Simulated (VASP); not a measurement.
# AlN in VASP: single point with PBE+D3(BJ)

Aim: the single point of AlN with PBE+D3(BJ).

Program: VASP 6.6.1. These are calculated values, not measurements. Logs are shortened: lines on timing, memory, paths and dates and some standing lists are left out, and cuts for length are marked.

## 1. The cell of the first run

The cell holds a slab with vacuum, 4 atoms: a = 3.121 Å, b = 3.121 Å, c = 17.500 Å, α = 90.00°, β = 90.00°, γ = 120.00°.

## 2. Single point, PBE+D3(BJ)

INCAR reads:

```
PREC = Accurate
ENCUT = 520
EDIFF = 1E-6
ISMEAR = 0
SIGMA = 0.05
LREAL = False
LASPH = True
NELM = 120
ALGO = Normal
ISIF = 2
LWAVE = False
LCHARG = True
LDIPOL = True
IDIPOL = 3
DIPOL = 0.5 0.5 0.374
GGA = PE
IVDW = 12
LELF = True
LVHAR = True
LVACPOTAV = True
NBANDS = 16
GGA_COMPAT = False
NELMDL = -8
```

KPOINTS reads:

```
Automatic mesh
0
Gamma
  9 9 1
```

POSCAR reads:

```
AlN
1.0
    3.1210849907      0.0000000000      0.0000000000
   -1.5605424954      2.7029388893      0.0000000000
    0.0000000000      0.0000000000     17.5000000000
Al N
2 2
Direct
    0.3333333333      0.6666666667      0.2571428571
    0.3333333333      0.6666666667      0.4914285714
    0.6666666667      0.3333333333      0.2571428571
    0.6666666667      0.3333333333      0.4914285714
```

Potentials or basis: VASP PAW PBE potentials, release 64 (Al, N).

Started as:

```bash
cat potpaw_PBE.64/Al/POTCAR potpaw_PBE.64/N/POTCAR > POTCAR
mpirun -np 1 vasp_std > vasp.out
```

OUTCAR:

```text
PREC = Accurate
   ENCUT = 520
   EDIFF = 1E-6
   ISMEAR = 0
   LREAL = False
   LASPH = True
   NELM = 120
   ISIF = 2
   GGA = PE
   IVDW = 12
   NELMDL = -8
 IVDW          = 12

 ion  position               nearest neighbor table
   1  0.333  0.667  0.257-   3 1.80   3 1.80   3 1.80
   2  0.333  0.667  0.491-   4 1.80   4 1.80   4 1.80
   3  0.667  0.333  0.257-   1 1.80   1 1.80   1 1.80
   4  0.667  0.333  0.491-   2 1.80   2 1.80   2 1.80

  LATTYP: Found a hexagonal cell.
 ALAT       =     3.1210849907
 C/A-ratio  =     5.6070244970

  Lattice vectors:

 A1 = (   3.1210849907,   0.0000000000,   0.0000000000)
 A2 = (  -1.5605424954,   2.7029388893,   0.0000000000)
 A3 = (   0.0000000000,   0.0000000000,  17.5000000000)

Analysis of symmetry for initial positions (statically):
=====================================================================
 Subroutine PRICEL returns:
 Original cell was already a primitive cell.

 Routine SETGRP: Setting up the symmetry group for a
 hexagonal supercell.

 Subroutine GETGRP returns: Found 12 space group operations
 (whereof  6 operations were pure point group operations)
 out of a pool of 24 trial point group operations.

The static configuration has the point symmetry C_3v.
 The point group associated with its full space group is D_3h.

Analysis of symmetry for dynamics (positions and initial velocities):
=====================================================================
 Subroutine PRICEL returns:
 Original cell was already a primitive cell.

 Routine SETGRP: Setting up the symmetry group for a
 hexagonal supercell.

 Subroutine GETGRP returns: Found 12 space group operations
 (whereof  6 operations were pure point group operations)
 out of a pool of 24 trial point group operations.

The dynamic configuration has the point symmetry C_3v.
 The point group associated with its full space group is D_3h.

 Subroutine INISYM returns: Found 12 space group operations
 (whereof  6 operations are pure point group operations),
 and found     1 'primitive' translations

----------------------------------------------------------------------------------------

                                     Primitive cell

  volume of cell :     147.6318

  direct lattice vectors                    reciprocal lattice vectors
     3.121084991  0.000000000  0.000000000     0.320401400  0.184983834  0.000000000
    -1.560542495  2.702938889  0.000000000     0.000000000  0.369967669  0.000000000
     0.000000000  0.000000000 17.500000000     0.000000000  0.000000000  0.057142857

  length of vectors
     3.121084991  3.121084991 17.500000000     0.369967669  0.369967669  0.057142857

  position of ions in fractional coordinates (direct lattice)
     0.333333333  0.666666667  0.257142857
     0.333333333  0.666666667  0.491428571
     0.666666667  0.333333333  0.257142857
     0.666666667  0.333333333  0.491428571

  ion indices of the primitive-cell ions
   primitive index   ion index
                 1           1
                 2           2
                 3           3
                 4           4

----------------------------------------------------------------------------------------

 KPOINTS: Automatic mesh

Automatic generation of k-mesh.
 Grid dimensions read from file:
 generate k-points for:    9    9    1

 Generating k-lattice:

  Cartesian coordinates                     Fractional coordinates (reciprocal lattice)
     0.035600156  0.020553759  0.000000000     0.111111111  0.000000000  0.000000000
     0.000000000  0.041107519  0.000000000     0.000000000  0.111111111  0.000000000
     0.000000000  0.000000000  0.057142857     0.000000000  0.000000000  1.000000000

  Length of vectors
     0.041107519  0.041107519  0.057142857

  Shift w.r.t. Gamma in fractional coordinates (k-lattice)
     0.000000000  0.000000000  0.000000000

 Subroutine IBZKPT returns following result:
 ===========================================

 Found     12 irreducible k-points:

 Following reciprocal coordinates:
            Coordinates               Weight
  0.000000  0.000000  0.000000      1.000000
  0.111111 -0.000000  0.000000      6.000000
  0.222222  0.000000  0.000000      6.000000
  0.333333  0.000000  0.000000      6.000000
  0.444444  0.000000  0.000000      6.000000
  0.111111  0.111111  0.000000      6.000000
  0.222222  0.111111  0.000000     12.000000
  0.333333  0.111111  0.000000     12.000000
  0.444444  0.111111  0.000000      6.000000
  0.222222  0.222222  0.000000      6.000000
  0.333333  0.222222  0.000000     12.000000
  0.333333  0.333333  0.000000      2.000000
   k-points           NKPTS =     12   k-points in BZ     NKDIM =     12   number of bands    NBANDS=     16
   number of dos      NEDOS =    301   number of ions     NIONS =      4
   total plane-waves  NPLWV =  80640
   dimension x,y,z NGX =    24 NGY =   24 NGZ =  140
   dimension x,y,z NGXF=    48 NGYF=   48 NGZF=  280
   ions per type =               2   2
   NGX,Y,Z   is equivalent  to a cutoff of  12.78, 12.78, 13.30 a.u.
   NGXF,Y,Z  is equivalent  to a cutoff of  25.57, 25.57, 26.60 a.u.
 SYSTEM =  unknown system
   PREC   = accura    normal or accurate (medium, high low for compatibility)
   ISTART =      0    job   : 0-new  1-cont  2-samecut
   ICHARG =      2    charge: 1-file 2-atom 10-const
   ISPIN  =      1    spin polarized calculation?
   LNONCOLLINEAR =      F non collinear calculations
   LSORBIT =      F    spin-orbit coupling
   LASPH  =      T    aspherical Exc in radial PAW
   ENCUT  =  520.0 eV  38.22 Ry    6.18 a.u.   5.80  5.80 32.54*2*pi/ulx,y,z
   NELM   =    120;   NELMIN=  2; NELMDL= -8     # of ELM steps
   EDIFF  = 0.1E-05   stopping-criterion for ELM
   LREAL  =      F    real-space projection
   EDIFFG = 0.1E-04   stopping-criterion for IOM
   NSW    =      0    number of steps for IOM
   IBRION =     -1    ionic relax: 0-MD 1-quasi-New 2-CG
   NFREE  =      0    steps in history (QN), initial steepest desc. (CG)
   ISIF   =      2    stress and relaxation
   ISYM   =      2    0-nonsym 1-usesym 2-fastsym
   POTIM  = 0.5000    time-step for ionic-motion
   TEBEG  =    0.0;   TEEND  =   0.0 temperature during run
   PSTRESS=    0.0 pullay stress
   NELECT =      16.0000    total number of electrons
   NUPDOWN=      -1.0000    fix difference up-down
   EMIN   =  10.00;   EMAX   =-10.00  energy-range for DOS
   EFERMI =   0.00;   METHOD = LEGACY
   ISMEAR =     0;   SIGMA  =   0.05  broadening in eV -4-tet -1-fermi 0-gaus
   EFERMI_NEDOS =   21; number of points for ismear=-14 and -15
   IALGO  =     38    algorithm
   IMIX   =      4    mixing-type and parameters
     AMIX     =   0.40;   BMIX     =  1.00
     AMIX_MAG =   1.60;   BMIX_MAG =  1.00
  volume/ion in A,a.u.               =      36.91       249.07
  Fermi-wavevector in a.u.,A,eV,Ry     =   0.780527  1.474983  8.288984  0.609223
  Thomas-Fermi vector in A             =   1.883857
   LORBIT       =      0    0 simple, 1 ext, 2 COOP (PROOUT), +10 PAW based schemes
   GGA     = PE    functional components
   LHFCALC =     F    Hartree Fock is set to
   AEXX    =    0.0000 exact exchange contribution
   IVDW    =    12    specifies the selected vdW correction
   LEPSILON=     F    determine dielectric tensor
   LRPA    =     F    only Hartree local field effects (RPA)
 non-spin polarized calculation
 Gauss-broadening in eV      SIGMA  =   0.05
  energy-cutoff  :      520.00
  volume of cell :      147.63
 maximum number of plane-waves:      4006
 NGX is ok and might be reduce to    24
   NGX = 11   NGY = 11   NGZ = 65

 dipolmoment           0.000000      0.000000      0.000119 electrons x Angstroem

 number of electron      15.9999998 magnetization

 dipolmoment           0.000000      0.000000     -0.000002 electrons x Angstroem

 Free energy of the ion-electron system (eV)
  ---------------------------------------------------
  ext. energy  EPLUGINS =         0.00000000
  ---------------------------------------------------
  free energy    TOTEN  =       -27.72479058 eV

  energy without entropy =      -27.72479058  energy(sigma->0) =      -27.72479058

 E-fermi :  -1.6840     XC(G=0):  -4.3078

 val. band max:       -1.9690444559   @ k =   0.3333   0.3333   0.0000
 cond. band min:       0.4067257834   @ k =   0.0000   0.0000   0.0000
 fundamental gap:      2.3757702394
 Fermi energy:        -1.6840067593

 k-point     1 :       0.0000    0.0000    0.0000
  band No.  band energies     occupation
      1     -15.8239      2.00000
      2     -15.7778      2.00000
      3      -4.7271      2.00000
      4      -4.0322      2.00000
      5      -2.8178      2.00000
      6      -2.8178      2.00000
[... 8 lines left out ...]
     15       6.0903      0.00000
     16       8.1158      0.00000

 k-point     2 :       0.1111   -0.0000    0.0000
  band No.  band energies     occupation
      1     -15.6910      2.00000
      2     -15.6465      2.00000
      3      -4.5522      2.00000
      4      -3.8827      2.00000
      5      -3.4769      2.00000
      6      -3.4194      2.00000
[... 8 lines left out ...]
     15       6.2414      0.00000
     16       8.2141      0.00000

 k-point     3 :       0.2222    0.0000    0.0000
  band No.  band energies     occupation
      1     -15.3259      2.00000
      2     -15.2862      2.00000
      3      -4.8118      2.00000
      4      -4.7270      2.00000
      5      -4.0250      2.00000
      6      -3.4207      2.00000
[... 8 lines left out ...]
     15       6.5358      0.00000
     16       7.4743      0.00000
[... 134 lines left out ...]
 k-point    11 :       0.3333    0.2222    0.0000
  band No.  band energies     occupation
      1     -14.3246      2.00000
      2     -14.3014      2.00000
      3      -6.4380      2.00000
      4      -6.3494      2.00000
      5      -4.9012      2.00000
      6      -4.8447      2.00000
[... 8 lines left out ...]
     15       7.2026      0.00000
     16       7.9705      0.00000

 k-point    12 :       0.3333    0.3333    0.0000
  band No.  band energies     occupation
      1     -14.2235      2.00000
      2     -14.2023      2.00000
      3      -5.9886      2.00000
      4      -5.8965      2.00000
      5      -5.7465      2.00000
      6      -5.6855      2.00000
[... 8 lines left out ...]
     15       7.2028      0.00000
     16       8.0969      0.00000

------------------------ aborting loop because EDIFF is reached ----------------------------------------

 Edisp (eV)   -0.48519

 E8    (eV) :    -0.1935

  FORCE on cell =-STRESS in cart. coord.  units (eV):
  Direction    XX          YY          ZZ          XY          YZ          ZX
  --------------------------------------------------------------------------------------
  -------------------------------------------------------------------------------------
  Total      -0.18156    -0.18156    -0.15171     0.00000    -0.00000     0.00000
  in kB      -1.97042    -1.97042    -1.64643     0.00000    -0.00000     0.00000
  external pressure =       -1.86 kB  Pullay stress =        0.00 kB

 VOLUME and BASIS-vectors are now :
 -----------------------------------------------------------------------------
  energy-cutoff  :      520.00
  volume of cell :      147.63
      direct lattice vectors                 reciprocal lattice vectors
     3.121084991  0.000000000  0.000000000     0.320401400  0.184983834  0.000000000
    -1.560542495  2.702938889  0.000000000     0.000000000  0.369967669  0.000000000
     0.000000000  0.000000000 17.500000000     0.000000000  0.000000000  0.057142857

 POSITION                                       TOTAL-FORCE (eV/Angst)
 -----------------------------------------------------------------------------------
     -0.00000      1.80196      4.50000         0.000000     -0.000000      0.049764
     -0.00000      1.80196      8.60000         0.000000     -0.000000     -0.049764
      1.56054      0.90098      4.50000        -0.000000      0.000000     -0.020512
      1.56054      0.90098      8.60000        -0.000000      0.000000      0.020512
 -----------------------------------------------------------------------------------
    total drift:                               -0.000002      0.000001     -0.000051

  FREE ENERGIE OF THE ION-ELECTRON SYSTEM (eV)
  ---------------------------------------------------
  free  energy   TOTEN  =       -28.2099764512 eV

  energy  without entropy=      -28.2099764512  energy(sigma->0) =      -28.20997645

 vacuum level on the upper side and lower side of the slab         3.226         3.226
```

It took 60 s on 1 thread of Intel Xeon (Emerald Rapids), shared host; peak memory 0.26 GiB.

What came out:

| Property | Result |
| --- | --- |
| Free energy | -28.2100 eV |
| Largest force | 0.050 eV/Å |
| Band gap on the k mesh | 2.38 eV (least direct gap 3.21 eV) |
| Dispersion energy per atom | -0.121 eV |

Forces on the atoms (eV/Å):
```
Al   0.000  0.000  0.050
Al   0.000  0.000 -0.050
N    0.000  0.000 -0.021
N    0.000  0.000  0.021
```
